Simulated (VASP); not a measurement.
# Si2Mo (I4/mmm) in VASP: notebook

Si2Mo is run at these levels: PBEsol, PBE+U; tasks: vibrations by perturbation theory, elastic constants, single point.

Everything below comes from runs of VASP 6.6.1. Logs are shortened: lines on timing, memory, paths and dates and some standing lists are left out, and cuts for length are marked.

## (1) The cell of the first run

Symmetry: I4/mmm, No. 139, tetragonal system. The conventional cell has a = 3.200 Å, b = 3.200 Å, c = 7.861 Å, α = 90.00°, β = 90.00°, γ = 90.00°. Mo (site symmetry 4/mmm) has 10 Si at 2.62 Å and 4 Mo at 3.20 Å within 3.5 Å. Si (site symmetry 4mm) has 9 Si at 2.61 to 3.20 Å and 5 Mo at 2.62 Å within 3.4 Å.

## (2) Vibrations by perturbation theory, PBEsol

The input, INCAR:

```
SYSTEM = Si2Mo
ALGO = Normal
EDIFF = 1E-8
ENCUT = 520
GGA = PS
IBRION = 8
ISIF = 2
ISMEAR = -1
LASPH = .True.
LCHARG = .False.
LREAL = .False.
LWAVE = .False.
NBANDS = 18
NELM = 80
NSW = 1
PREC = Accurate
SIGMA = 0.05
```

The input, KPOINTS:

```
k-points
0
Gamma
  10 10 10
  0 0 0
```

The input, POSCAR:

```
Si2Mo
1.0
   -1.6000000000      1.6000000000      3.9305000000
    1.6000000000     -1.6000000000      3.9305000000
    1.6000000000      1.6000000000     -3.9305000000
Mo Si
1 2
Direct
    0.0000000000      0.0000000000      0.0000000000
    0.6670000000      0.6670000000      0.0000000000
    0.3330000000      0.3330000000      0.0000000000
```

Potentials or basis: VASP PAW PBE potentials, release 64 (Mo_sv, Si).

The run is started by

```
$ cat potpaw_PBE.64/Mo_sv/POTCAR potpaw_PBE.64/Si/POTCAR > POTCAR
$ mpirun -np 1 vasp_std > vasp.out
```

OUTCAR:

```text
SYSTEM = Si2Mo
   EDIFF = 1E-8
   ENCUT = 520
   GGA = PS
   IBRION = 8
   ISIF = 2
   ISMEAR = -1
   LASPH = .True.
   LREAL = .False.
   NELM = 80
   NSW = 1
   PREC = Accurate

 ion  position               nearest neighbor table
   1  0.000  0.000  0.000-   2 2.62   3 2.62   2 2.62   3 2.62   2 2.62   3 2.62   3 2.62   2 2.62
                             2 2.62   3 2.62
   2  0.667  0.667  0.000-   3 2.61   3 2.61   3 2.61   3 2.61   1 2.62   1 2.62   1 2.62   1 2.62
                             1 2.62   3 2.63
   3  0.333  0.333  0.000-   2 2.61   2 2.61   2 2.61   2 2.61   1 2.62   1 2.62   1 2.62   1 2.62
                             1 2.62   2 2.63

  LATTYP: Found a body centered tetragonal cell.
 ALAT       =     3.2000000000
 C/A-ratio  =     2.4565625000

  Lattice vectors:

 A1 = (  -1.6000000000,   1.6000000000,   3.9305000000)
 A2 = (   1.6000000000,  -1.6000000000,   3.9305000000)
 A3 = (   1.6000000000,   1.6000000000,  -3.9305000000)

Analysis of symmetry for initial positions (statically):
=====================================================================
 Subroutine PRICEL returns:
 Original cell was already a primitive cell.

 Routine SETGRP: Setting up the symmetry group for a
 body centered tetragonal supercell.

 Subroutine GETGRP returns: Found 16 space group operations
 (whereof 16 operations were pure point group operations)
 out of a pool of 16 trial point group operations.

The static configuration has the point symmetry D_4h.

Analysis of symmetry for dynamics (positions and initial velocities):
=====================================================================
 Subroutine PRICEL returns:
 Original cell was already a primitive cell.

 Routine SETGRP: Setting up the symmetry group for a
 body centered tetragonal supercell.

 Subroutine GETGRP returns: Found 16 space group operations
 (whereof 16 operations were pure point group operations)
 out of a pool of 16 trial point group operations.

The dynamic configuration has the point symmetry D_4h.

 Subroutine INISYM returns: Found 16 space group operations
 (whereof 16 operations are pure point group operations),
 and found     1 'primitive' translations

----------------------------------------------------------------------------------------

                                     Primitive cell

  volume of cell :      40.2483

  direct lattice vectors                    reciprocal lattice vectors
    -1.600000000  1.600000000  3.930500000     0.000000000  0.312500000  0.127210279
     1.600000000 -1.600000000  3.930500000     0.312500000  0.000000000  0.127210279
     1.600000000  1.600000000 -3.930500000     0.312500000  0.312500000  0.000000000

  length of vectors
     4.535287229  4.535287229  4.535287229     0.337399918  0.337399918  0.441941738

  position of ions in fractional coordinates (direct lattice)
     0.000000000  0.000000000  0.000000000
     0.667000000  0.667000000  0.000000000
     0.333000000  0.333000000  0.000000000

  ion indices of the primitive-cell ions
   primitive index   ion index
                 1           1
                 2           2
                 3           3

----------------------------------------------------------------------------------------

 KPOINTS: k-points

Automatic generation of k-mesh.
 Grid dimensions read from file:
 generate k-points for:   10   10   10

 Generating k-lattice:

  Cartesian coordinates                     Fractional coordinates (reciprocal lattice)
     0.000000000  0.031250000  0.012721028     0.100000000  0.000000000 -0.000000000
     0.031250000  0.000000000  0.012721028     0.000000000  0.100000000 -0.000000000
     0.031250000  0.031250000  0.000000000     0.000000000  0.000000000  0.100000000

  Length of vectors
     0.033739992  0.033739992  0.044194174

  Shift w.r.t. Gamma in fractional coordinates (k-lattice)
     0.000000000  0.000000000  0.000000000

 Subroutine IBZKPT returns following result:
 ===========================================

 Found    102 irreducible k-points:

 Following reciprocal coordinates:
            Coordinates               Weight
  0.000000  0.000000  0.000000      1.000000
  0.100000  0.000000 -0.000000      8.000000
  0.200000  0.000000 -0.000000      8.000000
[... 45 lines left out ...]
   NFREE  =      0    steps in history (QN), initial steepest desc. (CG)
   ISIF   =      2    stress and relaxation
   ISYM   =      2    0-nonsym 1-usesym 2-fastsym
   POTIM  = 0.5000    time-step for ionic-motion
   TEBEG  =    0.0;   TEEND  =   0.0 temperature during run
   PSTRESS=    0.0 pullay stress
   NELECT =      22.0000    total number of electrons
   NUPDOWN=      -1.0000    fix difference up-down
   EMIN   =  10.00;   EMAX   =-10.00  energy-range for DOS
   EFERMI =   0.00;   METHOD = LEGACY
   ISMEAR =    -1;   SIGMA  =   0.05  broadening in eV -4-tet -1-fermi 0-gaus
   EFERMI_NEDOS =   21; number of points for ismear=-14 and -15
   IALGO  =     38    algorithm
   IMIX   =      4    mixing-type and parameters
     AMIX     =   0.40;   BMIX     =  1.00
     AMIX_MAG =   1.60;   BMIX_MAG =  1.00
  volume/ion in A,a.u.               =      13.42        90.54
  Fermi-wavevector in a.u.,A,eV,Ry     =   1.338546  2.529484 24.377614  1.791704
  Thomas-Fermi vector in A             =   2.467007
   LORBIT       =      0    0 simple, 1 ext, 2 COOP (PROOUT), +10 PAW based schemes
   GGA     = PS    functional components
   LHFCALC =     F    Hartree Fock is set to
   AEXX    =    0.0000 exact exchange contribution
   IVDW    =     0    specifies the selected vdW correction
   LEPSILON=     F    determine dielectric tensor
   LRPA    =     F    only Hartree local field effects (RPA)
 non-spin polarized calculation
  energy-cutoff  :      520.00
  volume of cell :       40.25
 maximum number of plane-waves:      1104
 NGX is ok and might be reduce to    36
   NGX = 17   NGY = 17   NGZ = 17

--------------------------------------- Ionic step        1  -------------------------------------------

 number of electron      22.0000000 magnetization

 Free energy of the ion-electron system (eV)
  ---------------------------------------------------
  ext. energy  EPLUGINS =         0.00000000
  ---------------------------------------------------
  free energy    TOTEN  =       -25.07062862 eV

  energy without entropy =      -25.06727914  energy(sigma->0) =      -25.06895388

 E-fermi :  12.1580     XC(G=0): -12.5107

 val. band max:       12.1474366076   @ k =   0.5000   0.5000   0.3000
 cond. band min:      12.1684666666   @ k =  -0.4000   0.4000   0.4000
 fundamental gap:      0.0210300590
 Fermi energy:        12.1579871680

 k-point     1 :       0.0000    0.0000    0.0000
  band No.  band energies     occupation
      1     -48.4494      2.00000
      2     -22.6468      2.00000
      3     -22.5426      2.00000
      4     -22.5426      2.00000
      5      -1.2709      2.00000
      6       5.8327      2.00000
[... 481 lines left out ...]
      5       2.8091      2.00000
      6       3.8990      2.00000
[... 10 lines left out ...]
     17      19.1659      0.00000
     18      21.1132      0.00000

 [... further k-points ...]

------------------------ aborting loop because EDIFF is reached ----------------------------------------

  FORCE on cell =-STRESS in cart. coord.  units (eV):
  Direction    XX          YY          ZZ          XY          YZ          ZX
  --------------------------------------------------------------------------------------
  -------------------------------------------------------------------------------------
  Total       -0.4771505     -0.4771505     -0.8229822      0.0000000      0.0000000      0.0000000
  in kB      -18.9940762    -18.9940762    -32.7607089      0.0000000      0.0000000      0.0000000
  external PRESSURE =     -23.5829538 kB  Pullay stress =       0.0000000 kB

 VOLUME and BASIS-vectors are now :
 -----------------------------------------------------------------------------
  energy-cutoff  :      520.00
  volume of cell :       40.25
      direct lattice vectors                 reciprocal lattice vectors
    -1.600000000  1.600000000  3.930500000     0.000000000  0.312500000  0.127210279
     1.600000000 -1.600000000  3.930500000     0.312500000  0.000000000  0.127210279
     1.600000000  1.600000000 -3.930500000     0.312500000  0.312500000  0.000000000

 POSITION                                       TOTAL-FORCE (eV/Angst)
 -----------------------------------------------------------------------------------
      0.00000      0.00000      0.00000         0.000000      0.000000     -0.000000
      0.00000      0.00000      5.24329         0.000000      0.000000     -0.339597
      0.00000      0.00000      2.61771        -0.000000     -0.000000      0.339597
 -----------------------------------------------------------------------------------
    total drift:                                0.000000      0.000000     -0.000000

  FREE ENERGIE OF THE ION-ELECTRON SYSTEM (eV)
  ---------------------------------------------------
  free  energy   TOTEN  =       -25.0706286231 eV

  energy  without entropy=      -25.0672791362  energy(sigma->0) =      -25.06895388

[... ionic steps 2 to 3 ...]

--------------------------------------- Ionic step        4  -------------------------------------------

------------------------ aborting loop because EDIFF is reached ----------------------------------------
[... 11 lines left out ...]
[... ionic steps 8 to 8 ...]

--------------------------------------- Ionic step        9  -------------------------------------------

 Free energy of the ion-electron system (eV)
  ---------------------------------------------------
  ---------------------------------------------------
  free energy    TOTEN  =        -0.02250490 eV

  energy without entropy =       -0.02249785

------------------------ aborting loop because EDIFF is reached ----------------------------------------

 INTERNAL STRAIN TENSOR  FOR ION    2  DIRECTION 3   (eV/Angst):
 -----------------------------------------------------------------------------
    -1.61103  0.00000  0.00000
     0.00000 -1.61103 -0.00000
     0.00000 -0.00000 -1.59758

 INTERNAL STRAIN TENSOR FOR ION    3 for displacements in x,y,z  (eV/Angst):
          X           Y           Z          XY          YZ          ZX
  --------------------------------------------------------------------------------
  x     0.00000     0.00000     0.00000     0.00000     0.00000     0.65798
  y    -0.00000     0.00000     0.00000     0.00000     1.40859     0.00000
  z     1.61103     1.61103     1.59758     0.00000     0.00000     0.00000

 SECOND DERIVATIVES (NOT SYMMETRIZED)
 ------------------------------------
               1X          1Y          1Z          2X          2Y          2Z          3X          3Y          3Z
  1X    -9.306522    0.000000    0.000000    4.653261    0.000000    0.000000    4.653261   -0.000000    0.000000
  1Y    -0.000000   -9.306522    0.000000    0.000000    4.653261    0.000000    0.000000    4.653261    0.000000
  1Z     0.000000   -0.000000  -12.812642    0.000000    0.000000    6.406321    0.000000    0.000000    6.406321
  2X     4.652816    0.000000    0.000000   -7.982763    0.000000    0.000000    3.329947   -0.000000    0.000000
  2Y     0.000000    4.652816    0.000000   -0.000000   -7.982763   -0.000000    0.000000    3.329947    0.000000
  2Z     0.000000    0.000000    6.407755    0.000000    0.000000  -12.002649    0.000000    0.000000    5.594894
  3X     4.652816    0.000000    0.000000    3.329947   -0.000000    0.000000   -7.982763    0.000000    0.000000
  3Y     0.000000    4.652816    0.000000    0.000000    3.329947    0.000000   -0.000000   -7.982763   -0.000000
  3Z     0.000000    0.000000    6.407755    0.000000    0.000000    5.594894    0.000000    0.000000  -12.002649

 Eigenvectors and eigenvalues of the dynamical matrix
 ----------------------------------------------------

   1 f  =   12.374838 THz    77.753401 2PiTHz  412.780165 cm-1    51.178195 meV
             X         Y         Z           dx          dy          dz
      0.000000  0.000000  0.000000     0.000000   -0.000000    0.000000
      0.000000  0.000000  5.243287     0.000000   -0.000000   -0.707107
      0.000000  0.000000  2.617713    -0.000000    0.000000    0.707107
[... 43 lines left out ...]
   9 f/i=    0.000508 THz     0.003192 2PiTHz    0.016945 cm-1     0.002101 meV
             X         Y         Z           dx          dy          dz
      0.000000  0.000000  0.000000    -0.000000    0.000000   -0.794217
      0.000000  0.000000  5.243287    -0.000000    0.000000   -0.429663
      0.000000  0.000000  2.617713    -0.000000    0.000000   -0.429663

--------------------------------------------------------------------------------------------------------

 ELASTIC MODULI CONTR FROM IONIC RELAXATION (kBar)
 Direction    XX          YY          ZZ          XY          YZ          ZX
 --------------------------------------------------------------------------------
 XX         -11.7422    -11.7422    -11.6442      0.0000      0.0000      0.0000
 YY         -11.7422    -11.7422    -11.6442      0.0000      0.0000      0.0000
 ZZ         -11.6442    -11.6442    -11.5470      0.0000      0.0000      0.0000
 XY           0.0000      0.0000      0.0000      0.0000      0.0000      0.0000
 YZ           0.0000      0.0000      0.0000      0.0000    -13.9636      0.0000
 ZX           0.0000      0.0000      0.0000      0.0000      0.0000     -3.0469
 --------------------------------------------------------------------------------
```

Run time: 7.2 min. Hardware: 1 thread of Intel Xeon 6975P-C (Granite Rapids), shared host; peak memory 0.69 GiB.

Results:

```yaml
Highest_phonon_frequency_at_Γ: 413 cm⁻¹
```

Phonon frequencies in cm⁻¹ (negative: imaginary):
| q point | frequencies |
| --- | --- |
| (0.000, 0.000, 0.000) | 0 0 0 267 267 314 331 331 413 |

Caveat: the cell stands under pressure or tension, which shifts response properties; the PAW data sets were made with another functional, which shifts forces and pressure a little.

## (3) Elastic constants, PBEsol

The input, INCAR:

```
SYSTEM = Si2Mo
PREC     = Accurate       ! precision mode
ENCUT    = 600            ! plane-wave cutoff, eV
EDIFF    = 1E-8           ! SCF threshold, eV
ISMEAR   = -1             ! smearing method
SIGMA    = 0.05           ! smearing width, eV
LREAL    = .FALSE.        ! projectors in reciprocal space
LASPH    = .TRUE.         ! aspherical terms in the spheres
NELM     = 60             ! most SCF steps
ALGO     = Normal         ! electronic algorithm
ISIF     = 3              ! what is computed and relaxed
LWAVE    = .FALSE.        ! write WAVECAR
LCHARG   = .FALSE.        ! write CHGCAR
GGA      = PS             ! functional
NBANDS   = 18             ! bands
IBRION   = 6              ! ionic algorithm
NFREE    = 2            
POTIM    = 0.015          ! step
NSW      = 1              ! ionic steps
```

The input, KPOINTS:

```
Automatic mesh
0
G
  9 9 9
  0 0 0
```

POSCAR is that of step 2.

Potentials or basis: VASP PAW PBE potentials, release 64 (Mo_sv, Si).

The run is started by

```
$ cat potpaw_PBE.64/Mo_sv/POTCAR potpaw_PBE.64/Si/POTCAR > POTCAR
$ mpirun -np 1 vasp_std > vasp.out
```

Wall time 60 min (1 thread of Intel Xeon 8259CL, shared host); peak memory 0.45 GiB.

The run converged. Its results:

| Property | Result |
| --- | --- |
| Voigt bulk modulus | 211 GPa |
| Highest phonon frequency at Γ | 414 cm⁻¹ |

Phonon frequencies in cm⁻¹ (negative: imaginary):
| q point | frequencies |
| --- | --- |
| (0.000, 0.000, 0.000) | 0 0 0 267 267 314 331 331 414 |

Elastic tensor in Voigt notation (GPa, in the Cartesian axes of the cell as first typed):
```
398 118  90   0   0   0
118 398  90   0   0   0
 90  90 509   0   0   0
  0   0   0 199   0   0
  0   0   0   0 199   0
  0   0   0   0   0 186
```

Clamped-ion elastic tensor (GPa):
```
399 119  91   0   0   0
119 399  91   0   0   0
 91  91 510   0   0   0
  0   0   0 200   0   0
  0   0   0   0 200   0
  0   0   0   0   0 186
```

On the elastic constants: the pressures along x, y and z are −1.9, −1.9 and −3.4 GPa, from OUTCAR's first "in kB" line. That line isn't among those quoted here. By the convention of its IBRION = 6 tables, VASP leaves the pressure out of the nine constants of the upper-left block (C11, C12, …, C33). The slopes of stress against strain, which give the moduli and decide stability, include it. So each of those nine had the mean of the pressures along its two axes added, and the others, such as C44, are unchanged. For a stress that isn't hydrostatic this is approximate, and the constants may still be off by about 1.5 GPa. That makes C11 398 GPa in place of 400, and the Voigt bulk modulus 211 GPa in place of 214.

Caveat: the cell is under stress, which shifts elastic constants; the PAW data sets were made with another functional, which shifts forces and pressure a little.

(Part 1 of 2 ends here.)
